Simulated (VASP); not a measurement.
# Hg (Fd-3m) in VASP: further runs

Runs on Hg. Level: PBEsol. Tasks: single point, relaxation of cell and atoms.

All numbers are computed with VASP 6.6.1; they aren't measurements. Logs are shortened: lines on timing, memory, paths and dates and some standing lists are left out, and cuts for length are marked.

## (1) The cell of the first run

Symmetry: Fd-3m, No. 227, cubic system. Conventional cell: a = 6.886 Å, b = 6.886 Å, c = 6.886 Å, α = 90.00°, β = 90.00°, γ = 90.00°. Hg (site symmetry -43m) has 4 Hg at 2.98 Å within 3.9 Å.

## (2) Single point, PBEsol (40.82 Å³/atom)

INCAR

```
ALGO = Normal ; EDIFF = 1E-6
ENCUT = 500 ; GGA = PS
GGA_COMPAT = F ; ISIF = 2
ISMEAR = -1 ; LASPH = T
LCHARG = F ; LREAL = F
LWAVE = F ; NBANDS = 19
NELM = 120 ; PREC = Accurate
SIGMA = 0.1
```

KPOINTS

```
k-points
0
Gamma
  9 9 9
```

POSCAR

```
Hg
1.0
    0.0000000000      3.4432060499      3.4432060499
    3.4432060499      0.0000000000      3.4432060499
    3.4432060499      3.4432060499      0.0000000000
Hg
2
Direct
    0.1250000000      0.1250000000      0.1250000000
    0.8750000000      0.8750000000      0.8750000000
```

Potentials or basis: VASP PAW PBE potentials, release 64 (Hg).

Command:

```
$ cat potpaw_PBE.64/Hg/POTCAR > POTCAR
$ mpirun -np 1 vasp_std > vasp.out
```

OUTCAR:

```text
EDIFF = 1E-6
   ENCUT = 500
   GGA = PS
   ISIF = 2
   ISMEAR = -1
   LASPH = T
   LREAL = F
   NELM = 120
   PREC = Accurate

 ion  position               nearest neighbor table
   1  0.125  0.125  0.125-   2 2.98   2 2.98   2 2.98   2 2.98
   2  0.875  0.875  0.875-   1 2.98   1 2.98   1 2.98   1 2.98

  LATTYP: Found a face centered cubic cell.
 ALAT       =     6.8864120998

  Lattice vectors:

 A1 = (   0.0000000000,   3.4432060499,   3.4432060499)
 A2 = (   3.4432060499,   0.0000000000,   3.4432060499)
 A3 = (   3.4432060499,   3.4432060499,   0.0000000000)

Analysis of symmetry for initial positions (statically):
=====================================================================
 Subroutine PRICEL returns:
 Original cell was already a primitive cell.

 Routine SETGRP: Setting up the symmetry group for a
 face centered cubic supercell.

 Subroutine GETGRP returns: Found 48 space group operations
 (whereof 12 operations were pure point group operations)
 out of a pool of 48 trial point group operations.

The static configuration has the point symmetry D_3d.
 The point group associated with its full space group is O_h .

Analysis of symmetry for dynamics (positions and initial velocities):
=====================================================================
 Subroutine PRICEL returns:
 Original cell was already a primitive cell.

 Routine SETGRP: Setting up the symmetry group for a
 face centered cubic supercell.

 Subroutine GETGRP returns: Found 48 space group operations
 (whereof 12 operations were pure point group operations)
 out of a pool of 48 trial point group operations.

The dynamic configuration has the point symmetry D_3d.
 The point group associated with its full space group is O_h .

 Subroutine INISYM returns: Found 48 space group operations
 (whereof 12 operations are pure point group operations),
 and found     1 'primitive' translations

----------------------------------------------------------------------------------------

                                     Primitive cell

  volume of cell :      81.6430

  direct lattice vectors                    reciprocal lattice vectors
     0.000000000  3.443206050  3.443206050    -0.145213499  0.145213499  0.145213499
     3.443206050  0.000000000  3.443206050     0.145213499 -0.145213499  0.145213499
     3.443206050  3.443206050  0.000000000     0.145213499  0.145213499 -0.145213499

  length of vectors
     4.869428694  4.869428694  4.869428694     0.251517159  0.251517159  0.251517159

  position of ions in fractional coordinates (direct lattice)
     0.125000000  0.125000000  0.125000000
     0.875000000  0.875000000  0.875000000

  ion indices of the primitive-cell ions
   primitive index   ion index
                 1           1
                 2           2

----------------------------------------------------------------------------------------

 KPOINTS: k-points

Automatic generation of k-mesh.
 Grid dimensions read from file:
 generate k-points for:    9    9    9

 Generating k-lattice:

  Cartesian coordinates                     Fractional coordinates (reciprocal lattice)
    -0.016134833  0.016134833  0.016134833     0.111111111  0.000000000  0.000000000
     0.016134833 -0.016134833  0.016134833     0.000000000  0.111111111  0.000000000
     0.016134833  0.016134833 -0.016134833     0.000000000  0.000000000  0.111111111

  Length of vectors
     0.027946351  0.027946351  0.027946351

  Shift w.r.t. Gamma in fractional coordinates (k-lattice)
     0.000000000  0.000000000  0.000000000

 Subroutine IBZKPT returns following result:
 ===========================================

 Found     35 irreducible k-points:

 Following reciprocal coordinates:
            Coordinates               Weight
  0.000000  0.000000  0.000000      1.000000
  0.111111  0.000000  0.000000      8.000000
  0.222222  0.000000  0.000000      8.000000
  0.333333  0.000000  0.000000      8.000000
  0.444444  0.000000  0.000000      8.000000
  0.111111  0.111111  0.000000      6.000000
[... 16 lines left out ...]
 -0.333333  0.333333  0.000000     12.000000
  0.444444  0.444444  0.000000      6.000000
 [... further k-points ...]
   k-points           NKPTS =     35   k-points in BZ     NKDIM =     35   number of bands    NBANDS=     19
   number of dos      NEDOS =    301   number of ions     NIONS =      2
   total plane-waves  NPLWV =  46656
   dimension x,y,z NGX =    36 NGY =   36 NGZ =   36
   dimension x,y,z NGXF=    72 NGYF=   72 NGZF=   72
   ions per type =               2
   NGX,Y,Z   is equivalent  to a cutoff of  12.29, 12.29, 12.29 a.u.
   NGXF,Y,Z  is equivalent  to a cutoff of  24.58, 24.58, 24.58 a.u.
 SYSTEM =  unknown system
   PREC   = accura    normal or accurate (medium, high low for compatibility)
   ISTART =      0    job   : 0-new  1-cont  2-samecut
   ICHARG =      2    charge: 1-file 2-atom 10-const
   ISPIN  =      1    spin polarized calculation?
   LNONCOLLINEAR =      F non collinear calculations
   LSORBIT =      F    spin-orbit coupling
   LASPH  =      T    aspherical Exc in radial PAW
   ENCUT  =  500.0 eV  36.75 Ry    6.06 a.u.   8.88  8.88  8.88*2*pi/ulx,y,z
   NELM   =    120;   NELMIN=  2; NELMDL= -5     # of ELM steps
   EDIFF  = 0.1E-05   stopping-criterion for ELM
   LREAL  =      F    real-space projection
   EDIFFG = 0.1E-04   stopping-criterion for IOM
   NSW    =      0    number of steps for IOM
   IBRION =     -1    ionic relax: 0-MD 1-quasi-New 2-CG
   NFREE  =      0    steps in history (QN), initial steepest desc. (CG)
   ISIF   =      2    stress and relaxation
   ISYM   =      2    0-nonsym 1-usesym 2-fastsym
   POTIM  = 0.5000    time-step for ionic-motion
   TEBEG  =    0.0;   TEEND  =   0.0 temperature during run
   PSTRESS=    0.0 pullay stress
   NELECT =      24.0000    total number of electrons
   NUPDOWN=      -1.0000    fix difference up-down
   EMIN   =  10.00;   EMAX   =-10.00  energy-range for DOS
   EFERMI =   0.00;   METHOD = LEGACY
   ISMEAR =    -1;   SIGMA  =   0.10  broadening in eV -4-tet -1-fermi 0-gaus
   EFERMI_NEDOS =   21; number of points for ismear=-14 and -15
   IALGO  =     38    algorithm
   IMIX   =      4    mixing-type and parameters
     AMIX     =   0.40;   BMIX     =  1.00
     AMIX_MAG =   1.60;   BMIX_MAG =  1.00
[... 14 lines left out ...]
   NGX = 17   NGY = 17   NGZ = 17

 number of electron      24.0000003 magnetization

 Free energy of the ion-electron system (eV)
  ---------------------------------------------------
  ext. energy  EPLUGINS =         0.00000000
  ---------------------------------------------------
  free energy    TOTEN  =        -0.67284903 eV

  energy without entropy =       -0.64133558  energy(sigma->0) =       -0.65709231

 E-fermi :   0.1536     XC(G=0):  -7.9500

 val. band max:        0.0151925673   @ k =   0.2222   0.0000   0.0000
 cond. band min:       0.1928540269   @ k =  -0.3333   0.3333   0.1111
 fundamental gap:      0.1776614596
 Fermi energy:         0.1535926518

 k-point     1 :       0.0000    0.0000    0.0000
  band No.  band energies     occupation
      1      -7.3002      2.00000
      2      -7.3002      2.00000
      3      -7.3002      2.00000
      4      -7.2368      2.00000
      5      -7.2368      2.00000
      6      -7.0241      2.00000
[... 11 lines left out ...]
     18       5.8484      0.00000
     19       6.3178      0.00000

 k-point     2 :       0.1111    0.0000    0.0000
  band No.  band energies     occupation
      1      -7.3403      2.00000
      2      -7.3403      2.00000
      3      -7.3027      2.00000
      4      -7.1810      2.00000
      5      -7.1810      2.00000
      6      -6.9867      2.00000
[... 11 lines left out ...]
     18       6.2278      0.00000
     19       7.5942      0.00000

 k-point     3 :       0.2222    0.0000    0.0000
  band No.  band energies     occupation
      1      -7.3733      2.00000
      2      -7.3733      2.00000
      3      -7.3097      2.00000
      4      -7.1143      2.00000
      5      -7.1143      2.00000
      6      -6.9416      2.00000
[... 11 lines left out ...]
     18       7.0324      0.00000
     19       7.9247      0.00000

 k-point     4 :       0.3333    0.0000    0.0000
  band No.  band energies     occupation
      1      -7.3795      2.00000
      2      -7.3795      2.00000
      3      -7.3178      2.00000
      4      -7.0830      2.00000
      5      -7.0830      2.00000
      6      -6.9442      2.00000
[... 11 lines left out ...]
     18       7.4115      0.00000
     19       8.5174      0.00000

 k-point     5 :       0.4444    0.0000    0.0000
  band No.  band energies     occupation
      1      -7.3726      2.00000
      2      -7.3726      2.00000
      3      -7.3228      2.00000
      4      -7.0823      2.00000
      5      -7.0823      2.00000
      6      -6.9605      2.00000
[... 11 lines left out ...]
     18       7.1426      0.00000
     19      10.2319      0.00000

 k-point     6 :       0.1111    0.1111    0.0000
  band No.  band energies     occupation
      1      -7.3734      2.00000
      2      -7.3111      2.00000
      3      -7.3111      2.00000
      4      -7.2033      2.00000
      5      -7.1326      2.00000
      6      -6.9779      2.00000
[... 11 lines left out ...]
     18       6.8577      0.00000
     19       7.6051      0.00000

 k-point     7 :       0.2222    0.1111    0.0000
  band No.  band energies     occupation
      1      -7.4070      2.00000
      2      -7.3357      2.00000
      3      -7.3194      2.00000
      4      -7.1473      2.00000
      5      -7.0601      2.00000
      6      -6.9492      2.00000
[... 11 lines left out ...]
     18       7.4676      0.00000
     19       8.2663      0.00000

 k-point     8 :       0.3333    0.1111    0.0000
  band No.  band energies     occupation
      1      -7.4234      2.00000
      2      -7.3546      2.00000
      3      -7.3204      2.00000
      4      -7.0961      2.00000
      5      -7.0141      2.00000
      6      -6.9505      2.00000
[... 256 lines left out ...]
 k-point    20 :       0.3333    0.3333    0.0000
  band No.  band energies     occupation
      1      -7.4316      2.00000
      2      -7.3654      2.00000
      3      -7.3654      2.00000
      4      -7.0974      2.00000
      5      -6.9596      2.00000
      6      -6.8238      2.00000
[... 11 lines left out ...]
     18       9.7678      0.00000
     19       9.7678      0.00000

 k-point    21 :       0.4444    0.3333    0.0000
  band No.  band energies     occupation
      1      -7.4446      2.00000
      2      -7.3792      2.00000
      3      -7.3441      2.00000
      4      -7.1442      2.00000
      5      -6.8789      2.00000
      6      -6.7650      2.00000
[... 11 lines left out ...]
     18       9.9693      0.00000
     19      11.6779      0.00000

 k-point    22 :      -0.4444    0.3333    0.0000
  band No.  band energies     occupation
      1      -7.4828      2.00000
      2      -7.3973      2.00000
      3      -7.2914      2.00000
      4      -7.1166      2.00000
      5      -6.8071      2.00000
      6      -6.7973      2.00000
[... 11 lines left out ...]
     18       9.5624      0.00000
     19      10.4325      0.00000

 k-point    23 :      -0.3333    0.3333    0.0000
  band No.  band energies     occupation
      1      -7.4927      2.00000
      2      -7.4158      2.00000
      3      -7.2535      2.00000
      4      -7.0442      2.00000
      5      -6.9181      2.00000
      6      -6.7933      2.00000
[... 11 lines left out ...]
     18       8.8443      0.00000
     19       9.0510      0.00000

 k-point    24 :       0.4444    0.4444    0.0000
  band No.  band energies     occupation
      1      -7.3829      2.00000
      2      -7.3829      2.00000
      3      -7.3714      2.00000
      4      -7.2518      2.00000
      5      -6.7788      2.00000
      6      -6.6692      2.00000
[... 11 lines left out ...]
     18      11.0384      0.00000
     19      11.0917      0.00000

 [... further k-points ...]

------------------------ aborting loop because EDIFF is reached ----------------------------------------

  FORCE on cell =-STRESS in cart. coord.  units (eV):
  Direction    XX          YY          ZZ          XY          YZ          ZX
  --------------------------------------------------------------------------------------
  -------------------------------------------------------------------------------------
  Total       -0.5413047     -0.5413047     -0.5413047      0.0000000      0.0000000     -0.0000000
  in kB      -10.6226617    -10.6226617    -10.6226617      0.0000000      0.0000000     -0.0000000
  external PRESSURE =     -10.6226617 kB  Pullay stress =       0.0000000 kB

 VOLUME and BASIS-vectors are now :
 -----------------------------------------------------------------------------
  energy-cutoff  :      500.00
  volume of cell :       81.64
      direct lattice vectors                 reciprocal lattice vectors
     0.000000000  3.443206050  3.443206050    -0.145213499  0.145213499  0.145213499
     3.443206050  0.000000000  3.443206050     0.145213499 -0.145213499  0.145213499
     3.443206050  3.443206050  0.000000000     0.145213499  0.145213499 -0.145213499

 POSITION                                       TOTAL-FORCE (eV/Angst)
 -----------------------------------------------------------------------------------
      0.86080      0.86080      0.86080         0.000000      0.000000      0.000000
      6.02561      6.02561      6.02561        -0.000000     -0.000000     -0.000000
 -----------------------------------------------------------------------------------
    total drift:                                0.000000      0.000000      0.000000

  FREE ENERGIE OF THE ION-ELECTRON SYSTEM (eV)
  ---------------------------------------------------
  free  energy   TOTEN  =        -0.6728490280 eV

  energy  without entropy=       -0.6413355843  energy(sigma->0) =       -0.65709231
```

Wall time 40 s (1 thread of Intel Xeon (Emerald Rapids), shared host); peak memory 0.22 GiB.

Results:

| Item | Value |
| --- | --- |
| Free energy | -0.6728 eV |
| Pressure | -1.1 GPa |
| Band gap on the k mesh | zero (bands 12 and 13 overlap by 2.12 eV) |

Caveat: the PAW data sets were made with another functional, which shifts forces and pressure a little; spin-orbit coupling is left out, which moves the levels of the heavy elements.

## (3) Single point, PBEsol

This run uses another cell than the first one, of 36.45 Å³/atom.

INCAR

```
SYSTEM = Hg
PREC = Accurate ; ENCUT = 500
EDIFF = 1E-6 ; ISMEAR = -1
SIGMA = 0.1 ; LREAL = .False.
LASPH = .True. ; NELM = 120
ALGO = Normal ; ISIF = 2
LWAVE = .False. ; LCHARG = .False.
GGA = PS ; NBANDS = 19
GGA_COMPAT = .False.
```

KPOINTS

```
Automatic mesh
0
Gamma
  9 9 9
  0 0 0
```

POSCAR

```
Hg
1.0
    0.0000000000      3.3155608676      3.3155608676
    3.3155608676      0.0000000000      3.3155608676
    3.3155608676      3.3155608676      0.0000000000
Hg
2
Direct
    0.1250000000      0.1250000000      0.1250000000
    0.8750000000      0.8750000000      0.8750000000
```

Potentials or basis: VASP PAW PBE potentials, release 64 (Hg).

Command:

```
$ cat potpaw_PBE.64/Hg/POTCAR > POTCAR
$ mpirun -np 1 vasp_std > vasp.out
```

Run time: 17 s. Hardware: 1 thread of Intel Xeon 8481C, shared host; peak memory 0.22 GiB.

It converged, with:

```yaml
Free_energy: -0.7007 eV
Pressure: 0.2 GPa
Band_gap_on_the_k_mesh: zero (bands 12 and 13 overlap by 3.20 eV)
```

Levels at points of the mesh, in eV from the Fermi level:
```csv
k point,band 9,band 10,band 11,band 12,band 13,band 14,band 15,band 16
"(0.00, 0.00, 0.00)",-6.53,-6.18,-6.18,2.96,4.90,4.90,4.90,6.24
```

Caveat: the PAW data sets were made with another functional, which shifts forces and pressure a little; spin-orbit coupling is left out, which moves the levels of the heavy elements.

## (4) Single point, PBEsol (34.99 Å³/atom)

This run uses another cell than the first one, of 34.99 Å³/atom.

INCAR

```
ALGO = Normal
EDIFF = 1E-6
ENCUT = 500
GGA = PS
GGA_COMPAT = False
ISIF = 2
ISMEAR = -1
LASPH = True
LCHARG = False
LREAL = False
LWAVE = False
NBANDS = 19
NELM = 120
PREC = Accurate
SIGMA = 0.1
```

KPOINTS

```
k-points
0
Gamma
  9 9 9
```

POSCAR

```
Hg
1.0
    0.0000000000      3.2707504980      3.2707504980
    3.2707504980      0.0000000000      3.2707504980
    3.2707504980      3.2707504980      0.0000000000
Hg
2
Direct
    0.1250000000      0.1250000000      0.1250000000
    0.8750000000      0.8750000000      0.8750000000
```

Command:

```
$ cat potpaw_PBE.64/Hg/POTCAR > POTCAR
$ mpirun -np 1 vasp_std > vasp.out
```

Wall time 20 s (1 thread of Intel Xeon 8481C, shared host); peak memory 0.21 GiB.

The run converged. Its results:

```yaml
Free_energy: -0.6881 eV
Pressure: 1.0 GPa
Band_gap_on_the_k_mesh: zero (bands 12 and 13 overlap by 3.61 eV)
```

Levels at points of the mesh, in eV from the Fermi level:
```tsv
k point	band 8	band 9	band 10	band 11	band 12	band 13	band 14	band 15	band 16	band 17
(0.00, 0.00, 0.00)	-6.54	-6.54	-6.15	-6.15	3.33	5.11	5.11	5.11	6.45	6.45
```

Caveat: the PAW data sets were made with another functional, which shifts forces and pressure a little; spin-orbit coupling is left out, which moves the levels of the heavy elements.

## (5) Relaxation of cell and atoms, PBEsol

This run uses another cell than the first one, of 31.15 Å³/atom.

INCAR

```
  ALGO = Normal
  EDIFF = 1E-7
  EDIFFG = -0.01
  ENCUT = 500
  GGA = PS
  GGA_COMPAT = F
  IBRION = 2
  ISIF = 3
  ISMEAR = -1
  LASPH = T
  LCHARG = F
  LREAL = F
  LWAVE = F
  NELM = 120
  NELMIN = 4
  NSW = 80
  PREC = Accurate
  SIGMA = 0.1
```

KPOINTS is that of step 4.

POSCAR

```
Hg
1.0
    0.0000000000      3.1463715427      3.1463715427
    3.1463715427      0.0000000000      3.1463715427
    3.1463715427      3.1463715427      0.0000000000
Hg
2
Direct
    0.1250000000      0.1250000000      0.1250000000
    0.8750000000      0.8750000000      0.8750000000
```

Command:

```
$ cat potpaw_PBE.64/Hg/POTCAR > POTCAR
$ mpirun -np 1 vasp_std > vasp.out
```

Run time: 64 s. Hardware: 1 thread of Intel Xeon 8481C, shared host; peak memory 0.2 GiB.

Results (log left out):

```
Free energy                           : -0.6991 eV
Relaxed volume                        : 37.01 Å³/atom
Relaxed cell                          : a = 4.713 Å, b = 4.713 Å, c = 4.713 Å, α = 60.00°, β = 60.00°, γ = 60.00°
Space group after relaxing (to 0.1 Å) : Fd-3m (No. 227)
Energy gained by relaxing             : 71.0 meV/atom
Ionic steps                           : 4
Pressure after relaxing               : 0.0 GPa
Band gap on the k mesh                : zero (bands 12 and 13 overlap by 3.05 eV)
```

The path:
| step | energy change (eV) | largest force (eV/Å) | pressure (GPa) | volume (Å³) |
| --- | --- | --- | --- | --- |
| 1 | 0.0000 | 0.0000 | 4.86 | 62.30 |
| 2 | -0.1356 | 0.0000 | 0.74 | 71.20 |
| 3 | -0.1414 | 0.0000 | 0.21 | 73.18 |
| 4 | -0.1419 | 0.0000 | 0.01 | 74.03 |

Final structure:
```cif
data_structure
_symmetry_space_group_name_H-M 'P 1'
_symmetry_Int_Tables_number 1
_cell_length_a 4.7131
_cell_length_b 4.7131
_cell_length_c 4.7131
_cell_angle_alpha 60.000
_cell_angle_beta 60.000
_cell_angle_gamma 60.000
_cell_volume 74.03
loop_
_atom_site_label
_atom_site_type_symbol
_atom_site_fract_x
_atom_site_fract_y
_atom_site_fract_z
_atom_site_occupancy
Hg1 Hg 0.12500 0.12500 0.12500 1
Hg2 Hg 0.87500 0.87500 0.87500 1
```

Levels at points of the mesh, in eV from the Fermi level:
| k point | band 10 | band 11 | band 12 | band 13 | band 14 | band 15 |
| --- | --- | --- | --- | --- | --- | --- |
| (0.00, 0.00, 0.00) | -6.20 | -6.20 | 2.82 | 4.81 | 4.81 | 4.81 |

Caveat: the volume moved by over 15 % at a fixed basis, so the end points are rough; the PAW data sets were made with another functional, which shifts forces and pressure a little; spin-orbit coupling is left out, which moves the levels of the heavy elements.

## (6) Summary

```csv
task,cell,gap on the mesh (eV),pressure (GPa)
single point,"a = 4.869 Å, angles 60.0°, 2 atoms",none,-1.1
single point,"a = 4.689 Å, angles 60.0°, 2 atoms",none,0.2
single point,"a = 4.626 Å, angles 60.0°, 2 atoms",none,1.0
relaxation of cell and atoms,"relaxed from a = 4.450 Å, angles 60.0°, 2 atoms",none,0.0
```

Alike in all rows: level PBEsol; potentials or basis VASP PAW PBE potentials, release 64 (Hg); no spin polarisation; k mesh 9 × 9 × 9; cutoff (eV) 500; smearing fermi-dirac 0.1 eV.

Caveats: the PAW data sets were made with another functional, which shifts forces and pressure a little; spin-orbit coupling is left out, which moves the levels of the heavy elements; the volume moved by over 15 % at a fixed basis, so the end points are rough (at least some runs).

Absolute energies hang on the potentials; compare differences alone.

The gap in the log of VASP goes by the Fermi energy; the results here count the filled bands.